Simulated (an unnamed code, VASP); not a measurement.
## Ga4AsN3: VASP beside the unnamed code

Contents of INCAR:

```
PREC = Accurate ; ENCUT = 800
EDIFF = 1E-6 ; ISMEAR = -1
SIGMA = 0.02 ; LREAL = False
LASPH = True ; NELM = 120
ALGO = Normal ; ISIF = 2
LWAVE = False ; LCHARG = True
GGA = PE ; LVHAR = True
NBANDS = 46 ; GGA_COMPAT = False
KPAR = 8
```

Contents of KPOINTS:

```
regular mesh
0
Gamma
  8 8 8
```

Contents of POSCAR:

```
Ga4AsN3
1.0
    1.6746210858      0.9668429347     11.3457798550
   -1.6746210858      0.9668429347     11.3457798550
    0.0000000000     -1.9336858694     11.3457798550
N As Ga
3 1 4
Direct
    0.0082632739      0.0082632739      0.0082632739
    0.7498030139      0.7498030139      0.7498030139
    0.4916077193      0.4916077193      0.4916077193
    0.2476464490      0.2476464490      0.2476464490
    0.6924727628      0.6924727628      0.6924727628
    0.4337328587      0.4337328587      0.4337328587
    0.1749124996      0.1749124996      0.1749124996
    0.9515614228      0.9515614228      0.9515614228
```

Input for the unnamed code:

```yaml
crystal:
  lattice:
    - [1.6746210858, 0.9668429347, 11.345779855]
    - [-1.6746210858, 0.9668429347, 11.345779855]
    - [0.0, -1.9336858694, 11.345779855]
  atoms:
    - { symbol: "N", position: [0.0082632739, 0.0082632739, 0.0082632739] }
    - { symbol: "N", position: [0.7498030139, 0.7498030139, 0.7498030139] }
    - { symbol: "N", position: [0.4916077193, 0.4916077193, 0.4916077193] }
    - { symbol: As, position: [0.247646449, 0.247646449, 0.247646449] }
    - { symbol: Ga, position: [0.6924727628, 0.6924727628, 0.6924727628] }
    - { symbol: Ga, position: [0.4337328587, 0.4337328587, 0.4337328587] }
    - { symbol: Ga, position: [0.1749124996, 0.1749124996, 0.1749124996] }
    - { symbol: Ga, position: [0.9515614228, 0.9515614228, 0.9515614228] }
kpoints:
  mp_grid: { grid: [8, 8, 8] }
  band_path:
    path:
      - [0.0, 0.0, 0.0]
      - [-0.5, -0.5, -0.5]
      - [-0.5, -0.171507854, -0.828492146]
      - [-0.171507854, 0.171507854, -0.5]
      - [0.0, 0.0, -0.5]
      - [0.0, 0.335753927, -0.335753927]
      - [-0.335753927, 0.0, -0.664246073]
      - [-0.5, 0.0, -0.5]
      - [0.0, 0.0, -0.05]
      - [0.0, 0.1007261781, -0.1007261781]
    npoints: 1
hamiltonian:
  xc: pbe
scf:
  occupations: { method: fermi_dirac, width: 0.02 }
  n_extra_bands: 6
output:
  forces: true
  stress: true
  eigenvalues: true
```

Alike in both runs: task single point; functional PBE; k mesh 8 × 8 × 8; occupations fermi-dirac, width 0.02 eV; no spin polarisation.

```csv
,VASP,unnamed code
version,VASP 6.6.1,unnamed code
potentials or method,"VASP PAW PBE potentials, release 64 (N, As, Ga_d)","plane waves, PAW"
plane-wave cutoff (eV),800,420
valence electrons in the cell,72,82
```

VASP gave:

| Quantity | Value |
| --- | --- |
| pressure (GPa) | 5.0 |
| traceless stress, the component that is largest in VASP (GPa) | 0.59 |
| rms of the force components (eV/Å) | 0.083 |

Estimate the unnamed code's values.

pressure (GPa): 4.8; traceless stress, the component that is largest in VASP (GPa): 0.61; rms of the force components (eV/Å): 0.079.

Atom by atom the forces differ by 0.006 eV/Å (rms over components). With one functional, cell and mesh, what is left measures potentials, basis and numerics. VASP's potentials hold 72 valence electrons a cell and the unnamed code's 82, so a difference there can come from the potentials and not from the codes.

How long it took:

- unnamed code: 19 s of wall time on 2 threads of an Arm Neoverse V2, started by `dft run input.yaml --threads 2 --pin off --max-ram 3686MiB --backend cpu --events-out ev --progress --plain --runs-dir out`.

Each run was timed once on a host shared with other jobs, which can slow it. A run may also have computed things that aren't shown. The unnamed code was a development build.
